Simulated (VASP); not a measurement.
# AgCl (Fm-3m) in VASP: notebook

Runs on AgCl. Level: PBE. Tasks: single point, vibrations by perturbation theory.

All numbers are computed with VASP 6.6.1; they aren't measurements. Logs are shortened: lines on timing, memory, paths and dates and some standing lists are left out, and cuts for length are marked.

**1. The cell of the first run**

Symmetry: Fm-3m, No. 225, cubic system. The conventional cell has a = 5.611 Å, b = 5.611 Å, c = 5.611 Å, α = 90.00°, β = 90.00°, γ = 90.00°. Ag (site symmetry m-3m) has 6 Cl at 2.81 Å within 3.7 Å. Cl (site symmetry m-3m) has 6 Ag at 2.81 Å within 3.7 Å.

**2. Single point, PBE, non-collinear spin, zero start, spin-orbit coupling**

POSCAR

```
AgCl
1.0
    0.0000000000      2.8053419116      2.8053419116
    2.8053419116      0.0000000000      2.8053419116
    2.8053419116      2.8053419116      0.0000000000
Ag Cl
1 1
Direct
    0.0000000000      0.0000000000      0.0000000000
    0.5000000000      0.5000000000      0.5000000000
```

INCAR.step1

```
ALGO = Normal ; EDIFF = 1E-6
ENCUT = 400 ; GGA = PE
GGA_COMPAT = False ; ISIF = 2
ISMEAR = 0 ; LASPH = True
LCHARG = True ; LMAXMIX = 4
LNONCOLLINEAR = True ; LORBIT = 11
LORBMOM = True ; LREAL = False
LSORBIT = True ; LWAVE = False
MAGMOM = 0 0 0 0 0 0 ; NBANDS = 30
NEDOS = 2001 ; NELM = 200
PREC = Accurate ; SIGMA = 0.02
```

KPOINTS.step1

```
k-points
0
Gamma
  8 8 8
```

INCAR.step2

```
ALGO = Normal ; EDIFF = 1E-6
ENCUT = 400 ; GGA = PE
GGA_COMPAT = False ; ICHARG = 11
ISIF = 2 ; ISMEAR = -5
LASPH = True ; LCHARG = False
LMAXMIX = 4 ; LNONCOLLINEAR = True
LORBIT = 11 ; LORBMOM = True
LREAL = False ; LSORBIT = True
LWAVE = False ; MAGMOM = 0 0 0 0 0 0
NBANDS = 30 ; NEDOS = 1001
NELM = 200 ; PREC = Accurate
SIGMA = 0.02
```

KPOINTS.step2

```
k-points
0
Gamma
  12 12 12
```

Potentials or basis: VASP PAW PBE potentials, release 64 (Ag, Cl).

Run with:

```
$ cat potpaw_PBE.64/Ag/POTCAR potpaw_PBE.64/Cl/POTCAR > POTCAR
$ cp INCAR.step1 INCAR
$ cp KPOINTS.step1 KPOINTS
$ mpirun -np 1 vasp_ncl > vasp.out
$ cp INCAR.step2 INCAR
$ cp KPOINTS.step2 KPOINTS
$ mpirun -np 1 vasp_ncl > vasp.out
```

OUTCAR:

```text
EDIFF = 1E-6
   ENCUT = 400
   GGA = PE
   ICHARG = 11
   ISIF = 2
   ISMEAR = -5
   LASPH = True
   LNONCOLLINEAR = True
   LORBIT = 11
   LREAL = False
   LSORBIT = True
   NELM = 200
   PREC = Accurate

 ion  position               nearest neighbor table
   1  0.000  0.000  0.000-   2 2.81   2 2.81   2 2.81   2 2.81   2 2.81   2 2.81
   2  0.500  0.500  0.500-   1 2.81   1 2.81   1 2.81   1 2.81   1 2.81   1 2.81

  LATTYP: Found a face centered cubic cell.
 ALAT       =     5.6106838232

  Lattice vectors:

 A1 = (   0.0000000000,   2.8053419116,   2.8053419116)
 A2 = (   2.8053419116,   0.0000000000,   2.8053419116)
 A3 = (   2.8053419116,   2.8053419116,   0.0000000000)

Analysis of symmetry for initial positions (statically):
=====================================================================
 Subroutine PRICEL returns:
 Original cell was already a primitive cell.

 Routine SETGRP: Setting up the symmetry group for a
 face centered cubic supercell.

 Subroutine GETGRP returns: Found 48 space group operations
 (whereof 48 operations were pure point group operations)
 out of a pool of 48 trial point group operations.

The static configuration has the point symmetry O_h .

Analysis of symmetry for dynamics (positions and initial velocities):
=====================================================================
 Subroutine PRICEL returns:
 Original cell was already a primitive cell.

 Routine SETGRP: Setting up the symmetry group for a
 face centered cubic supercell.

 Subroutine GETGRP returns: Found 48 space group operations
 (whereof 48 operations were pure point group operations)
 out of a pool of 48 trial point group operations.

The dynamic configuration has the point symmetry O_h .

Analysis of structural, dynamic, and magnetic symmetry:
=====================================================================
 Subroutine PRICEL returns:
 Original cell was already a primitive cell.

 Routine SETGRP: Setting up the symmetry group for a
 face centered cubic supercell.

 Subroutine GETGRP returns: Found 48 space group operations
 (whereof 48 operations were pure point group operations)
 out of a pool of 48 trial point group operations.

The overall configuration has the point symmetry O_h .

 Subroutine INISYM returns: Found 48 space group operations
 (whereof 48 operations are pure point group operations),
 and found     1 'primitive' translations

----------------------------------------------------------------------------------------

                                     Primitive cell

  volume of cell :      44.1558

  direct lattice vectors                    reciprocal lattice vectors
     0.000000000  2.805341912  2.805341912    -0.178231394  0.178231394  0.178231394
     2.805341912  0.000000000  2.805341912     0.178231394 -0.178231394  0.178231394
     2.805341912  2.805341912  0.000000000     0.178231394  0.178231394 -0.178231394

  length of vectors
     3.967352578  3.967352578  3.967352578     0.308705830  0.308705830  0.308705830

  position of ions in fractional coordinates (direct lattice)
     0.000000000  0.000000000  0.000000000
     0.500000000  0.500000000  0.500000000

  ion indices of the primitive-cell ions
   primitive index   ion index
                 1           1
                 2           2

----------------------------------------------------------------------------------------

 KPOINTS: k-points

Automatic generation of k-mesh.
 Grid dimensions read from file:
 generate k-points for:   12   12   12

 Generating k-lattice:

  Cartesian coordinates                     Fractional coordinates (reciprocal lattice)
    -0.014852616  0.014852616  0.014852616     0.083333333  0.000000000  0.000000000
     0.014852616 -0.014852616  0.014852616     0.000000000  0.083333333  0.000000000
     0.014852616  0.014852616 -0.014852616     0.000000000  0.000000000  0.083333333

  Length of vectors
     0.025725486  0.025725486  0.025725486

[... 93 lines left out ...]

 Free energy of the ion-electron system (eV)
  ---------------------------------------------------
  ext. energy  EPLUGINS =         0.00000000
  ---------------------------------------------------
  free energy    TOTEN  =        -5.42128201 eV

  energy without entropy =       -5.42128201  energy(sigma->0) =       -5.42128201

 E-fermi :   3.4536     XC(G=0):  -9.7854

 val. band max:        3.4258641003   @ k =   0.5000   0.0000   0.0000
 cond. band min:       4.3044426548   @ k =   0.0000   0.0000   0.0000
 fundamental gap:      0.8785785544
 Fermi energy:         3.4535778135

 k-point     1 :       0.0000    0.0000    0.0000
  band No.  band energies     occupation
      1     -11.5364      1.00000
      2     -11.5364      1.00000
      3       0.7718      1.00000
      4       0.7718      1.00000
      5       0.7718      1.00000
      6       0.7718      1.00000
[... 781 lines left out ...]
     29      16.7052      0.00000
     30      16.7052      0.00000

 [... further k-points ...]

------------------------ aborting loop because EDIFF is reached ----------------------------------------

  FORCE on cell =-STRESS in cart. coord.  units (eV):
  Direction    XX          YY          ZZ          XY          YZ          ZX
  --------------------------------------------------------------------------------------
  -------------------------------------------------------------------------------------
  Total       -0.0848364     -0.0848364     -0.0848364      0.0000000      0.0000000      0.0000000
  in kB       -3.0782611     -3.0782611     -3.0782611      0.0000000      0.0000000      0.0000000
  external PRESSURE =      -3.0782611 kB  Pullay stress =       0.0000000 kB

 VOLUME and BASIS-vectors are now :
 -----------------------------------------------------------------------------
  energy-cutoff  :      400.00
  volume of cell :       44.16
      direct lattice vectors                 reciprocal lattice vectors
     0.000000000  2.805341912  2.805341912    -0.178231394  0.178231394  0.178231394
     2.805341912  0.000000000  2.805341912     0.178231394 -0.178231394  0.178231394
     2.805341912  2.805341912  0.000000000     0.178231394  0.178231394 -0.178231394

 POSITION                                       TOTAL-FORCE (eV/Angst)
 -----------------------------------------------------------------------------------
      0.00000      0.00000      0.00000        -0.000000      0.000000     -0.000000
      2.80534      2.80534      2.80534         0.000000      0.000000      0.000000
 -----------------------------------------------------------------------------------
    total drift:                                0.000000      0.000000      0.000000

  FREE ENERGIE OF THE ION-ELECTRON SYSTEM (eV)
  ---------------------------------------------------
  free  energy   TOTEN  =        -5.4212820095 eV

  energy  without entropy=       -5.4212820095  energy(sigma->0) =       -5.42128201

 orbital moment (x)

 # of ion     p       d       tot
 ----------------------------------------
  1         0.000   0.000   0.000
  2         0.000   0.000   0.000
 ----------------------------------------
            0.000   0.000   0.000

 orbital moment (y)

 # of ion     p       d       tot
 ----------------------------------------
  1         0.000  -0.000  -0.000
  2         0.000   0.000   0.000
 ----------------------------------------
            0.000  -0.000  -0.000

 orbital moment (z)

 # of ion     p       d       tot
 ----------------------------------------
  1         0.000   0.000   0.000
  2         0.000   0.000   0.000
 ----------------------------------------
            0.000   0.000   0.000

 Spin-Orbit-Coupling matrix elements

 Ion:    1  E_soc:     -0.0370321
 l=   1
     0.0000000    -0.0007685    -0.0007685
    -0.0007685     0.0000000    -0.0007685
    -0.0007685    -0.0007685     0.0000000
 l=   2
     0.0000000    -0.0010996     0.0000000    -0.0010996    -0.0043039
    -0.0010996     0.0000000    -0.0032279    -0.0010996    -0.0010760
     0.0000000    -0.0032279     0.0000000    -0.0032279     0.0000000
    -0.0010996    -0.0010996    -0.0032279     0.0000000    -0.0010760
    -0.0043039    -0.0010760     0.0000000    -0.0010760     0.0000000
 l=   3
     0.0000000     0.0000000     0.0000000     0.0000000     0.0000000     0.0000000     0.0000000
     0.0000000     0.0000000     0.0000000     0.0000000     0.0000000     0.0000000     0.0000000
     0.0000000     0.0000000     0.0000000     0.0000000     0.0000000     0.0000000     0.0000000
     0.0000000     0.0000000     0.0000000     0.0000000     0.0000000     0.0000000     0.0000000
     0.0000000     0.0000000     0.0000000     0.0000000     0.0000000     0.0000000     0.0000000
     0.0000000     0.0000000     0.0000000     0.0000000     0.0000000     0.0000000     0.0000000
     0.0000000     0.0000000     0.0000000     0.0000000     0.0000000     0.0000000     0.0000000

 Ion:    2  E_soc:     -0.0034558
 l=   1
     0.0000000    -0.0005760    -0.0005760
    -0.0005760     0.0000000    -0.0005760
    -0.0005760    -0.0005760     0.0000000
 l=   2
     0.0000000     0.0000000     0.0000000     0.0000000     0.0000000
     0.0000000     0.0000000     0.0000000     0.0000000     0.0000000
     0.0000000     0.0000000     0.0000000     0.0000000     0.0000000
     0.0000000     0.0000000     0.0000000     0.0000000     0.0000000
     0.0000000     0.0000000     0.0000000     0.0000000     0.0000000
 l=   3
     0.0000000     0.0000000     0.0000000     0.0000000     0.0000000     0.0000000     0.0000000
     0.0000000     0.0000000     0.0000000     0.0000000     0.0000000     0.0000000     0.0000000
     0.0000000     0.0000000     0.0000000     0.0000000     0.0000000     0.0000000     0.0000000
     0.0000000     0.0000000     0.0000000     0.0000000     0.0000000     0.0000000     0.0000000
     0.0000000     0.0000000     0.0000000     0.0000000     0.0000000     0.0000000     0.0000000
     0.0000000     0.0000000     0.0000000     0.0000000     0.0000000     0.0000000     0.0000000
     0.0000000     0.0000000     0.0000000     0.0000000     0.0000000     0.0000000     0.0000000

 total charge

# of ion       s       p       d       tot
------------------------------------------
    1        0.190   0.128   9.372   9.690
    2        1.603   3.467   0.000   5.070
--------------------------------------------------
tot          1.793   3.595   9.372  14.760

 magnetization (x)

# of ion       s       p       d       tot
------------------------------------------
    1       -0.000   0.000   0.000  -0.000
    2       -0.000   0.000   0.000  -0.000
--------------------------------------------------
tot         -0.000   0.000   0.000  -0.000

 magnetization (y)

# of ion       s       p       d       tot
------------------------------------------
    1       -0.000   0.000   0.000  -0.000
    2        0.000  -0.000   0.000   0.000
--------------------------------------------------
tot         -0.000   0.000   0.000  -0.000

 magnetization (z)

# of ion       s       p       d       tot
------------------------------------------
    1        0.000   0.000   0.000   0.000
    2        0.000   0.000   0.000   0.000
--------------------------------------------------
tot          0.000   0.000   0.000   0.000
```

It took 4.7 min on 1 thread of Intel Xeon (Emerald Rapids), shared host; peak memory 0.29 GiB.

What came out:

* Net moment: 0.00 μB per cell
* Valence electrons inside the program's atomic spheres: Ag 9.69; Cl 5.07

Moments on the atoms (μB; x, y, z):
```
Ag  0.00 0.00 0.00
Cl  0.00 0.00 0.00
```

**3. Vibrations by perturbation theory, PBE**

INCAR

```
PREC = Accurate ; ENCUT = 500
EDIFF = 1E-8 ; ISMEAR = 0
SIGMA = 0.01 ; LREAL = F
LASPH = T ; NELM = 120
ALGO = Normal ; ISIF = 2
LWAVE = F ; LCHARG = F
GGA = PE ; NBANDS = 16
IBRION = 8 ; NSW = 1
LEPSILON = T ; GGA_COMPAT = F
```

KPOINTS

```
Automatic mesh
0
Gamma
  8 8 8
```

POSCAR

```
AgCl
1.0
    0.0000000000      2.8058183335      2.8058183335
    2.8058183335      0.0000000000      2.8058183335
    2.8058183335      2.8058183335      0.0000000000
Ag Cl
1 1
Direct
    0.0000000000      0.0000000000      0.0000000000
    0.5000000000      0.5000000000      0.5000000000
```

Potentials or basis: VASP PAW PBE potentials, release 64 (Ag, Cl).

Run with:

```
$ cat potpaw_PBE.64/Ag/POTCAR potpaw_PBE.64/Cl/POTCAR > POTCAR
$ mpirun -np 1 vasp_std > vasp.out
```

OUTCAR:

```text
PREC = Accurate
   ENCUT = 500
   EDIFF = 1E-8
   ISMEAR = 0
   LREAL = F
   LASPH = T
   NELM = 120
   ISIF = 2
   GGA = PE
   IBRION = 8
   NSW = 1
   LEPSILON = T

 ion  position               nearest neighbor table
   1  0.000  0.000  0.000-   2 2.81   2 2.81   2 2.81   2 2.81   2 2.81   2 2.81
   2  0.500  0.500  0.500-   1 2.81   1 2.81   1 2.81   1 2.81   1 2.81   1 2.81

  LATTYP: Found a face centered cubic cell.
 ALAT       =     5.6116366670

  Lattice vectors:

 A1 = (   0.0000000000,   2.8058183335,   2.8058183335)
 A2 = (   2.8058183335,   0.0000000000,   2.8058183335)
 A3 = (   2.8058183335,   2.8058183335,   0.0000000000)

Analysis of symmetry for initial positions (statically):
=====================================================================
 Subroutine PRICEL returns:
 Original cell was already a primitive cell.

 Routine SETGRP: Setting up the symmetry group for a
[... 755 lines left out ...]

 SECOND DERIVATIVES (NOT SYMMETRIZED)
 ------------------------------------
               1X          1Y          1Z          2X          2Y          2Z
  1X    -0.793912    0.000000    0.000000    0.793912    0.000000    0.000000
  1Y     0.000000   -0.793912    0.000000    0.000000    0.793912    0.000000
  1Z     0.000000    0.000000   -0.793912    0.000000    0.000000    0.793912
  2X     0.794380    0.000000    0.000000   -0.794380    0.000000    0.000000
  2Y     0.000000    0.794380    0.000000    0.000000   -0.794380    0.000000
  2Z     0.000000    0.000000    0.794380    0.000000    0.000000   -0.794380

 Eigenvectors and eigenvalues of the dynamical matrix
 ----------------------------------------------------

   1 f  =    2.697214 THz    16.947097 2PiTHz   89.969384 cm-1    11.154777 meV
             X         Y         Z           dx          dy          dz
      0.000000  0.000000  0.000000     0.497251    0.000000   -0.000000
      2.805818  2.805818  2.805818    -0.867607   -0.000000    0.000000
[... 21 lines left out ...]
   6 f/i=    0.000343 THz     0.002155 2PiTHz    0.011441 cm-1     0.001419 meV
             X         Y         Z           dx          dy          dz
      0.000000  0.000000  0.000000     0.217959   -0.827352    0.143958
      2.805818  2.805818  2.805818     0.124919   -0.474179    0.082506

--------------------------------------------------------------------------------------------------------

 MACROSCOPIC STATIC DIELECTRIC TENSOR IONIC CONTRIBUTION
 ------------------------------------------------------
          10.873717     0.000000     0.000000
           0.000000    10.873717     0.000000
           0.000000     0.000000    10.873717
 ------------------------------------------------------

 ELASTIC MODULI CONTR FROM IONIC RELAXATION (kBar)
 Direction    XX          YY          ZZ          XY          YZ          ZX
 --------------------------------------------------------------------------------
 XX           0.0000      0.0000      0.0000      0.0000      0.0000      0.0000
 YY           0.0000      0.0000      0.0000      0.0000      0.0000      0.0000
 ZZ           0.0000      0.0000      0.0000      0.0000      0.0000      0.0000
 XY           0.0000      0.0000      0.0000      0.0000      0.0000      0.0000
 YZ           0.0000      0.0000      0.0000      0.0000      0.0000      0.0000
 ZX           0.0000      0.0000      0.0000      0.0000      0.0000      0.0000
 --------------------------------------------------------------------------------

 PIEZOELECTRIC TENSOR IONIC CONTR  for field in x, y, z        (C/m^2)
          XX          YY          ZZ          XY          YZ          ZX
  --------------------------------------------------------------------------------
  x     0.00000     0.00000     0.00000     0.00000     0.00000     0.00000
  y     0.00000     0.00000     0.00000     0.00000     0.00000     0.00000
  z     0.00000     0.00000     0.00000     0.00000     0.00000     0.00000
```

OSZICAR:

```text
N       E                     dE             d eps       ncg     rms          rms(c)
DAV:   1     0.974926081379E+02    0.97493E+02   -0.84029E+03   936   0.972E+02
DAV:   2    -0.197164888069E+01   -0.99464E+02   -0.91473E+02  1136   0.219E+02
DAV:   3    -0.556679190532E+01   -0.35951E+01   -0.35862E+01  1168   0.434E+01
[... 158 lines left out ...]
RMM:   7    -0.191160610598E+00   -0.79376E-05   -0.10845E-07  2989   0.135E-03    0.165E-04
RMM:   8    -0.191158984911E+00    0.16257E-05   -0.39703E-09  3245   0.224E-04    0.112E-04
RMM:   9    -0.191157578051E+00    0.14069E-05    0.28487E-09  3185   0.172E-04    0.652E-05
RMM:  10    -0.191157563286E+00    0.14765E-07    0.73383E-09  3252   0.427E-05    0.160E-05
RMM:  11    -0.191157653936E+00   -0.90650E-07   -0.48641E-08  3209   0.190E-05    0.127E-06
RMM:  12    -0.191157658980E+00   -0.50441E-08   -0.15570E-08  2961   0.110E-05    0.156E-06
 Linear response finished
```

Run time: 9.6 min. Hardware: 1 thread of Intel Xeon 8481C, shared host; peak memory 0.26 GiB.

Results:

```yaml
Electronic_dielectric_tensor_diagonal: 4.94
Born_charges_mean_of_the_diagonal: Ag +1.45; Cl -1.45 e
Highest_phonon_frequency_at_Γ_LO-TO_splitting_left_out: 90 cm⁻¹
```

Phonon frequencies in cm⁻¹ (negative: imaginary):
```csv
q point,frequencies
"(0.000, 0.000, 0.000)",0 0 0 90 90 90
```

Electronic dielectric tensor:
```
4.94 0.00 0.00
0.00 4.94 0.00
0.00 0.00 4.94
```

Born effective charge tensors (e):
atom 1, Ag
```
1.45 0.00 0.00
0.00 1.45 0.00
0.00 0.00 1.45
```
atom 2, Cl
```
-1.45  0.00  0.00
 0.00 -1.45  0.00
 0.00  0.00 -1.45
```
